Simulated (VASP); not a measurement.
# TePt (P6_3/mmc) in VASP: a series of runs, part 2 of 2

VASP 6.6.1. The steps go on from the part before.

### Step 4. Single point, LDA, collinear spin (23.52 Å³/atom)

This run uses another cell than the first one, of 23.52 Å³/atom.

Contents of INCAR:

```
  PREC = Accurate
  ENCUT = 520
  EDIFF = 1E-6
  ISMEAR = 0
  SIGMA = 0.15
  LREAL = False
  LASPH = True
  NELM = 150
  ALGO = Normal
  ISIF = 2
  LWAVE = False
  LCHARG = False
  ISPIN = 2
  MAGMOM = 0 0 0.438 0.438
  LORBIT = 11
  NUPDOWN = 0.875
  LMAXMIX = 4
  NBANDS = 28
```

Contents of KPOINTS:

```
Automatic mesh
0
Gamma
  12 12 8
```

Contents of POSCAR:

```
TePt
1.0
    4.3599000120      0.0000000000      0.0000000000
   -2.1799500060      3.7757841684      0.0000000000
    0.0000000000      0.0000000000      5.7159375000
Te Pt
2 2
Direct
    0.3333333333      0.6666666667      0.2500000000
    0.6666666667      0.3333333333      0.7500000000
    0.0000000000      0.0000000000      0.0000000000
    0.0000000000      0.0000000000      0.5000000000
```

Potentials or basis: VASP PAW LDA potentials, release 64 (Te, Pt).

Command:

```console
$ cat potpaw_LDA.64/Te/POTCAR potpaw_LDA.64/Pt/POTCAR > POTCAR
$ mpirun -np 1 vasp_std > vasp.out
```

OUTCAR:

```text
PREC = Accurate
   ENCUT = 520
   EDIFF = 1E-6
   ISMEAR = 0
   LREAL = False
   LASPH = True
   NELM = 150
   ISIF = 2
   ISPIN = 2
   LORBIT = 11
   NUPDOWN = 0.875

 ion  position               nearest neighbor table
   1  0.333  0.667  0.250-   3 2.89   4 2.89   3 2.89   4 2.89   3 2.89   4 2.89
   2  0.667  0.333  0.750-   3 2.89   4 2.89   3 2.89   4 2.89   3 2.89   4 2.89
   3  0.000  0.000  0.000-   4 2.86   4 2.86   1 2.89   2 2.89   2 2.89   1 2.89   2 2.89   1 2.89

   4  0.000  0.000  0.500-   3 2.86   3 2.86   1 2.89   2 2.89   2 2.89   1 2.89   2 2.89   1 2.89

  LATTYP: Found a hexagonal cell.
 ALAT       =     4.3599000120
 C/A-ratio  =     1.3110249052

  Lattice vectors:

 A1 = (   4.3599000120,   0.0000000000,   0.0000000000)
 A2 = (  -2.1799500060,   3.7757841684,   0.0000000000)
 A3 = (   0.0000000000,   0.0000000000,   5.7159375000)

Analysis of symmetry for initial positions (statically):
=====================================================================
 Subroutine PRICEL returns:
 Original cell was already a primitive cell.

 Routine SETGRP: Setting up the symmetry group for a
 hexagonal supercell.

 Subroutine GETGRP returns: Found 24 space group operations
 (whereof 12 operations were pure point group operations)
 out of a pool of 24 trial point group operations.

The static configuration has the point symmetry D_3d.
 The point group associated with its full space group is D_6h.

Analysis of symmetry for dynamics (positions and initial velocities):
=====================================================================
 Subroutine PRICEL returns:
 Original cell was already a primitive cell.

 Routine SETGRP: Setting up the symmetry group for a
 hexagonal supercell.

 Subroutine GETGRP returns: Found 24 space group operations
 (whereof 12 operations were pure point group operations)
[... 166 lines left out ...]
  free energy    TOTEN  =       -22.95060534 eV

  energy without entropy =      -22.92392435  energy(sigma->0) =      -22.93726484

 E-fermi :   7.6982     XC(G=0): -10.9747

 val. band max:        8.3001662747   @ k =   0.3333   0.0833   0.2500
 cond. band min:       7.7219606419   @ k =   0.2500   0.0000   0.1250
 fundamental gap:     -0.5782056327
 Fermi energy:         8.3165839077

 spin component 1

 k-point     1 :       0.0000    0.0000    0.0000
  band No.  band energies     occupation
      1      -5.3203      1.00000
      2      -3.0956      1.00000
      3       1.5364      1.00000
      4       2.5298      1.00000
      5       2.5298      1.00000
      6       3.0743      1.00000
[... 733 lines left out ...]
     27      18.4581      0.00000
     28      18.6378      0.00000

 [... further k-points ...]

 spin component 2

 k-point     1 :       0.0000    0.0000    0.0000
  band No.  band energies     occupation
      1      -5.2137      1.00000
      2      -2.9840      1.00000
      3       1.6439      1.00000
      4       2.6488      1.00000
      5       2.6488      1.00000
      6       3.1957      1.00000
[... 733 lines left out ...]
     27      18.5455      0.00000
     28      18.7336      0.00000

 [... further k-points ...]

------------------------ aborting loop because EDIFF is reached ----------------------------------------

  FORCE on cell =-STRESS in cart. coord.  units (eV):
  Direction    XX          YY          ZZ          XY          YZ          ZX
  --------------------------------------------------------------------------------------
  -------------------------------------------------------------------------------------
  Total       -6.8085849     -6.8085849     -7.4234830      0.0000000      0.0000000      0.0000000
  in kB     -115.9301185   -115.9301185   -126.4000185      0.0000000      0.0000000      0.0000000
  external PRESSURE =    -119.4200852 kB  Pullay stress =       0.0000000 kB

 VOLUME and BASIS-vectors are now :
 -----------------------------------------------------------------------------
  energy-cutoff  :      520.00
  volume of cell :       94.10
      direct lattice vectors                 reciprocal lattice vectors
     4.359900012  0.000000000  0.000000000     0.229363058  0.132422823  0.000000000
    -2.179950006  3.775784168  0.000000000     0.000000000  0.264845647  0.000000000
     0.000000000  0.000000000  5.715937500     0.000000000  0.000000000  0.174949429

 POSITION                                       TOTAL-FORCE (eV/Angst)
 -----------------------------------------------------------------------------------
     -0.00000      2.51719      1.42898         0.000000     -0.000000      0.000000
      2.17995      1.25859      4.28695        -0.000000      0.000000      0.000000
      0.00000      0.00000      0.00000         0.000000      0.000000      0.000000
      0.00000      0.00000      2.85797         0.000000      0.000000      0.000000
 -----------------------------------------------------------------------------------
    total drift:                               -0.000000      0.000000      0.000000

  FREE ENERGIE OF THE ION-ELECTRON SYSTEM (eV)
  ---------------------------------------------------
  free  energy   TOTEN  =       -22.9506053419 eV

  energy  without entropy=      -22.9239243471  energy(sigma->0) =      -22.93726484

 total charge

# of ion       s       p       d       tot
------------------------------------------
    1        1.422   1.744   0.079   3.244
    2        1.422   1.744   0.079   3.244
    3        0.587   0.415   8.150   9.153
    4        0.587   0.415   8.150   9.153
--------------------------------------------------
tot          4.017   4.318  16.458  24.793

 magnetization (x)

# of ion       s       p       d       tot
------------------------------------------
    1        0.016   0.102   0.004   0.121
    2        0.016   0.102   0.004   0.121
    3        0.008   0.022   0.189   0.220
    4        0.008   0.022   0.189   0.220
--------------------------------------------------
tot          0.048   0.249   0.386   0.683
```

Wall time 5.7 min (1 thread of Intel Xeon 8259CL, shared host); peak memory 0.46 GiB.

Results:

```yaml
Free_energy: -22.9506 eV
Pressure: -11.9 GPa
Net_moment: 0.87 μB per cell
Site_moments: Te +0.12; Pt +0.22 μB
Valence_electrons_inside_the_program's_atomic_spheres: Te 3.24; Pt 9.15
```

Caveat: the cell stands under tension; spin-orbit coupling is left out, which moves the levels of the heavy elements; the total moment is fixed, so each spin has its own Fermi level and the state may be an excited one.

### Step 5. Summary

| fixed moment (μB) | cell | pressure (GPa) | moment (μB) |
| --- | --- | --- | --- |
| 0.625 | a = 4.254, b = 4.254, c = 5.576 Å, angles 90.0, 90.0, 120.0°, 4 atoms | -4.8 | 0.63 |
| 0.625 | a = 4.142, b = 4.142, c = 5.430 Å, angles 90.0, 90.0, 120.0°, 4 atoms | 7.1 | 0.62 |
| 0.875 | a = 4.360, b = 4.360, c = 5.716 Å, angles 90.0, 90.0, 120.0°, 4 atoms | -11.9 | 0.87 |

Alike in all rows: task single point; level LDA; potentials or basis VASP PAW LDA potentials, release 64 (Te, Pt); spin collinear; k mesh 12 × 12 × 8; cutoff (eV) 520; smearing gaussian 0.15 eV.

Caveats: spin-orbit coupling is left out, which moves the levels of the heavy elements; the total moment is fixed, so each spin has its own Fermi level and the state may be an excited one; the cell stands under tension (at least some runs); the cell stands under pressure (at least some runs).

Total energies depend on the potentials used, so only differences within one code and one set of settings carry meaning.
